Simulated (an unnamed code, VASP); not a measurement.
# One calculation of SiO2, two programs

```
Si O
1.0
     4.37879    0.00000    0.00000
     0.00000    4.37879    0.00000
     0.00000    0.00000    2.61764
Si O
2 4
Direct
  0.50000 0.50000 0.50000
  0.00000 0.00000 0.00000
  0.69301 0.69301 0.00000
  0.19301 0.80699 0.50000
  0.30699 0.30699 0.00000
  0.80699 0.19301 0.50000
```

Alike in both runs: task single point; functional PBE; k mesh 6 × 6 × 10; occupations gaussian, width 0.05 eV; no spin polarisation.

|  | VASP | unnamed code |
| --- | --- | --- |
| version | VASP 6.6.1 | unnamed code |
| potentials or method | VASP PAW PBE potentials, release 64 (Si, O) | scalar-relativistic, plane waves, PAW |
| plane-wave cutoff (eV) | 520 | 520 |
| valence electrons in the cell | 32 | 32 |

The unnamed code gave:

- gap on the k mesh at the Fermi level (eV): 4.59
- least direct gap on the mesh (eV): 4.59
- pressure (GPa): -7.3
- traceless stress, the component that is largest in VASP (GPa): 15.65
- rms of the force components (eV/Å): 0.371

Question: What did VASP give for the same quantities?

Answer: gap on the k mesh at the Fermi level (eV): 4.56; least direct gap on the mesh (eV): 4.56; pressure (GPa): -7.1; traceless stress, the component that is largest in VASP (GPa): 16.24; rms of the force components (eV/Å): 0.356.

Atom by atom the forces differ by 0.016 eV/Å (rms over components). The functional is the same, so the differences come from potentials, cutoffs and numerics.

Cost of the runs:

- unnamed code: 6.8 s of wall time on 2 threads of an Arm Neoverse N1, started by `dft run input.yaml --threads 2 --pin off --max-ram 4096MiB --backend cpu --events-out ev --progress --plain --runs-dir out`.

Each time is that of a single run on a host shared with other jobs, which can slow it. A time includes anything else that the run computed. The unnamed code was a development build.
